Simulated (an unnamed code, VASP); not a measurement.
**One calculation of V, two programs**

Contents of INCAR:

```
ALGO = Normal
EDIFF = 1E-8
ENCUT = 520
GGA = PE
ISIF = 2
ISMEAR = -1
ISPIN = 2
LASPH = T
LCHARG = F
LEFG = T
LMAXMIX = 4
LORBIT = 11
LREAL = F
LWAVE = F
MAGMOM = 1.5
NBANDS = 16
NELM = 150
PREC = Accurate
SIGMA = 0.03
```

The input KPOINTS:

```
k-points
0
Gamma
  19 19 19
```

The input POSCAR:

```
V
1.0
   -1.5130000000      1.5130000000      1.4676100000
    1.5130000000     -1.5130000000      1.4676100000
    1.5130000000      1.5130000000     -1.4676100000
V
1
Direct
    0.0000000000      0.0000000000      0.0000000000
```

Input for the unnamed code:

```yaml
crystal:
  lattice:
    - [-1.513, 1.513, 1.46761]
    - [1.513, -1.513, 1.46761]
    - [1.513, 1.513, -1.46761]
  atoms:
    - { symbol: V, position: [0.0, 0.0, 0.0], spin: 1.5 }
magnetization:
  spin_polarized: true
kpoints:
  mp_grid: { grid: [19, 19, 19] }
scf:
  occupations: { method: fermi_dirac, width: 0.03 }
hamiltonian:
  xc: pbe
  pseudopotentials: { kind: all_electron, datasets: crystal }
output:
  forces: true
  stress: true
  eigenvalues: true
  efg: { contact_densities: true }
```

Change from the starting cell: zz strain of -3 %, crystal datasets.

Alike in both runs: task electric field gradients; functional PBE; k mesh 19 × 19 × 19; occupations fermi-dirac, width 0.03 eV; collinear spin.

|  | VASP | unnamed code |
| --- | --- | --- |
| version | VASP 6.6.1 | unnamed code |
| potentials or method | VASP PAW PBE potentials, release 64 (V_sv), cutoff 520 eV | all-electron PAW with datasets made for the crystal, scalar-relativistic |

```csv
,VASP,unnamed code,unnamed code less VASP
pressure (GPa),0.5,0.2,-0.29
"traceless stress, the component that is largest in VASP (GPa)",2.51,2.51,0.000
net moment per atom (μB),0.00,0.00,0.000
size of Vzz on the site where it differs most (V/Å²),2.2,2.1,-0.11
```

The unnamed code ran all-electron here, and VASP with PAW potentials. The unnamed code's warnings: seeded moment not kept.

Time and hardware:

|  | unnamed code | VASP |
| --- | --- | --- |
| wall time | 39 s | not given |
| run on | 1 thread | 1 core |
| processor | Intel Xeon Platinum 8488C (Sapphire Rapids) | Intel Xeon Platinum 8559C (Emerald Rapids) |
| launch command | `dft run input.yaml --threads 1 --pin off --max-ram 3072MiB --backend cpu --events-out ev --progress --plain --runs-dir out` | `mpirun -np 1 vasp_std > vasp.out` |

Each time is that of a single run on a shared host, so it is rough. A time includes anything else that the run computed. The unnamed code was a development build.
